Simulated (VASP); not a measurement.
Write the native input for VASP 6.6.1 that does the following.

```
Task                   : single point
Functional             : PBE
Potentials or basis    : VASP PAW PBE potentials, release 64 (Si, P)
Cutoff                 : 500 eV
k mesh                 : 5 × 5 × 2
Occupations            : gaussian, width 0.2 eV
Spin                   : no spin polarisation
Dipole correction      : no
Further INCAR settings : ALGO = Normal; EDIFF = 1e-06; NBANDS = 22
```

The structure of Si2P lies in POSCAR:

```
Si2P
1.0
    3.6507063449      0.0000000000      0.0000000000
   -1.8253531724      3.1616044364      0.0000000000
    0.0000000000      0.0000000000     11.4572066176
Si P
4 2
Direct
    0.3333333333      0.6666666667      0.2451009983
    0.6666666667      0.3333333333      0.7548990017
    0.3333333333      0.6666666667      0.0386870144
    0.6666666667      0.3333333333      0.9613129856
    0.6666666667      0.3333333333      0.3300219268
    0.3333333333      0.6666666667      0.6699780732
```

These files were run (other wordings do the same):

INCAR

```
SYSTEM = Si2P
PREC = Accurate ; ENCUT = 500
EDIFF = 1E-6 ; ISMEAR = 0
SIGMA = 0.2 ; LREAL = .FALSE.
LASPH = .TRUE. ; NELM = 120
ALGO = Normal ; ISIF = 2
LWAVE = .FALSE. ; LCHARG = .FALSE.
GGA = PE ; NBANDS = 22
GGA_COMPAT = .FALSE.
```

KPOINTS

```
Automatic mesh
0
G
  5 5 2
  0 0 0
```

Potentials or basis: VASP PAW PBE potentials, release 64 (Si, P).

The run is started by

```bash
$ cat potpaw_PBE.64/Si/POTCAR potpaw_PBE.64/P/POTCAR > POTCAR
$ mpirun -np 1 vasp_std > vasp.out
```

Results of the run:

```json
{
  "Pressure": "-0.1 GPa",
  "Largest force": "0.019 eV/Å",
  "Band gap on the k mesh": "0.76 eV (least direct gap 1.47 eV)"
}
```

Caveat: this functional lacks dispersion, which binds layers or chains, so the pressure and a relaxed spacing across them are unreliable.

Run time: 57 s on 1 thread of Intel Xeon 8481C (shared host), peak memory 0.24 GiB.
